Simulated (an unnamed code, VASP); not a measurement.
## One calculation of AlGaAs2, two programs

INCAR

```
PREC = Accurate
ENCUT = 500
EDIFF = 1E-6
ISMEAR = 0
SIGMA = 0.05
LREAL = F
LASPH = T
NELM = 120
ALGO = Normal
ISIF = 2
LWAVE = F
LCHARG = F
NBANDS = 21
GGA_COMPAT = F
```

KPOINTS

```
Automatic mesh
0
Gamma
  12 12 12
```

The input POSCAR:

```
AlGaAs2
1.0
    2.0056614335      1.1579691685      6.5458783057
   -2.0056614335      1.1579691685      6.5458783057
    0.0000000000     -2.3159383371      6.5458783057
Al Ga As
1 1 2
Direct
    1.0023050115      1.0023050115      1.0023050115
    0.5001061751      0.5001061751      0.5001061751
    0.1242724548      0.1242724548      0.1242724548
    0.6249449707      0.6249449707      0.6249449707
```

Input for the unnamed code:

```yaml
crystal:
  lattice:
    - [2.0056614335, 1.1579691685, 6.5458783057]
    - [-2.0056614335, 1.1579691685, 6.5458783057]
    - [0.0, -2.3159383371, 6.5458783057]
  atoms:
    - { symbol: Al, position: [1.0023050115, 1.0023050115, 1.0023050115] }
    - { symbol: Ga, position: [0.5001061751, 0.5001061751, 0.5001061751] }
    - { symbol: As, position: [0.1242724548, 0.1242724548, 0.1242724548] }
    - { symbol: As, position: [0.6249449707, 0.6249449707, 0.6249449707] }
basis:
  ecutwfc: 420
kpoints:
  mp_grid: { grid: [12, 12, 12] }
hamiltonian:
  xc: lda
scf:
  occupations: { method: gaussian, width: 0.05 }
output:
  forces: true
  stress: true
  eigenvalues: true
```

Change from the starting cell: mode 12 (353.7 1/cm) frozen in, largest displacement +0.050 Å.

Alike in both runs: task single point; functional LDA; k mesh 12 × 12 × 12; occupations gaussian, width 0.05 eV; no spin polarisation.

|  | VASP | unnamed code |
| --- | --- | --- |
| version | VASP 6.6.1 | unnamed code |
| potentials or method | VASP PAW LDA potentials, release 64 (Al, Ga_d, As) | scalar-relativistic, plane waves, PAW |
| plane-wave cutoff (eV) | 500 | 420 |
| valence electrons in the cell | 26 | 46 |

```tsv
	VASP	unnamed code	unnamed code less VASP
gap on the k mesh at the Fermi level (eV)	0.64	0.61	-0.034
least direct gap on the mesh (eV)	0.64	0.61	-0.034
pressure (GPa)	-1.7	-2.0	-0.29
traceless stress, the component that is largest in VASP (GPa)	1.10	1.08	-0.029
rms of the force components (eV/Å)	0.256	0.254	-0.0023
```

LDA's correlation is that of Perdew and Zunger in VASP and of Perdew and Wang (1992) in the unnamed code. Atom by atom the forces differ by 0.003 eV/Å (rms over components). VASP's potentials hold 26 valence electrons a cell and the unnamed code's 46, so a difference there can come from the potentials and not from the codes.

Time and hardware:

|  | unnamed code | VASP |
| --- | --- | --- |
| wall time | 22 s | not given |
| run on | 2 threads | 1 core |
| processor | Arm Neoverse V1 | virtual AMD Turin |
| launch command | `dft run input.yaml --threads 2 --pin off --max-ram 5120MiB --backend cpu --events-out ev --progress --plain --runs-dir out` | `mpirun -np 1 vasp_std > vasp.out` |

Each run was timed once on a shared host, so it is rough. A time includes anything else that the run computed. The unnamed code was a development build.
